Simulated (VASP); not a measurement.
A run of VASP 6.6.1 is set up as follows.

The input INCAR:

```
PREC = Accurate
ENCUT = 520
EDIFF = 1E-6
ISMEAR = 0
SIGMA = 0.1
LREAL = False
LASPH = True
NELM = 150
ALGO = Normal
ISIF = 2
LWAVE = False
LCHARG = False
MAGMOM = 0 0 0 0 0 0 0 0 0 0 0 0
LORBIT = 11
LSORBIT = True
GGA_COMPAT = False
LORBMOM = True
GGA = PS
NBANDS = 59
KPAR = 4
```

The input KPOINTS:

```
Automatic mesh
0
Gamma
  10 10 10
```

The input POSCAR:

```
In3Se
1.0
    4.8037580000      0.0000000000      0.0000000000
    0.0000000000      4.8037580000      0.0000000000
    0.0000000000      0.0000000000      4.8037580000
In Se
3 1
Direct
    0.0000000000      0.5000000000      0.5000000000
    0.5000000000      0.0000000000      0.5000000000
    0.5000000000      0.5000000000      0.0000000000
    0.0000000000      0.0000000000      0.0000000000
```

Potentials or basis: VASP PAW PBE potentials, release 64 (In_d, Se).

Run with:

```sh
$ cat potpaw_PBE.64/In_d/POTCAR potpaw_PBE.64/Se/POTCAR > POTCAR
$ mpirun -np 4 vasp_ncl > vasp.out
```

(1) Predict the net moment.

(2) What does it give for the pressure?

## Answers

(1) 0.00 μB per cell.

(2) -3.0 GPa.

Caveat: the cell stands under tension; the PAW data sets were made with another functional, which shifts forces and pressure a little.

Timing: the PBEsol single point with spin-orbit coupling behind this (4 atoms in its input) took 4.5 min of wall time on 4 MPI ranks of virtual AMD Turin. The host was shared with other jobs, which can slow a run.
